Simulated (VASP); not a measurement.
Input of a VASP 6.6.1 run:

INCAR

```
  ALGO = Normal
  EDIFF = 1E-8
  ENCUT = 520
  GGA = PS
  ISIF = 2
  ISMEAR = -1
  LASPH = True
  LCHARG = False
  LEFG = True
  LREAL = False
  LWAVE = False
  NBANDS = 17
  NELM = 100
  PREC = Accurate
  SIGMA = 0.05
```

KPOINTS

```
k-points
0
Gamma
  15 15 8
```

Contents of POSCAR:

```
Ca
1.0
    1.9712759950     -3.3954901800      0.0000000000
    1.9712759950      3.3954901800      0.0000000000
    0.0000000000      0.0000000000      6.5091117400
Ca
2
Direct
    0.8355866000      0.1644134000      0.2500000000
    0.1644134000      0.8355866000      0.7500000000
```

Potentials or basis: VASP PAW PBE potentials, release 64 (Ca_sv).

Command:

```sh
$ cat potpaw_PBE.64/Ca_sv/POTCAR > POTCAR
$ mpirun -np 1 vasp_std > vasp.out
```

What does it give for the largest force?

0.016 eV/Å.

What does it give for the pressure?

-1.1 GPa.

What does it give for the band gap on the k mesh?

Zero (bands 10 and 11 overlap by 0.49 eV).

Stress tensor (GPa, compression positive):
```
-1.11  0.00  0.00
 0.00 -0.89  0.00
 0.00  0.00 -1.21
```

Caveat: without QUAD_EFG the Cq values of the log hold for a quadrupole moment of 1 mb, not for the nuclei; the PAW data sets were made with another functional, which shifts forces and pressure a little.

The VASP run behind this (2 atoms in its input) needed 19 min (wall time) on one MPI rank of AMD EPYC 7R13. The host was shared with other jobs.
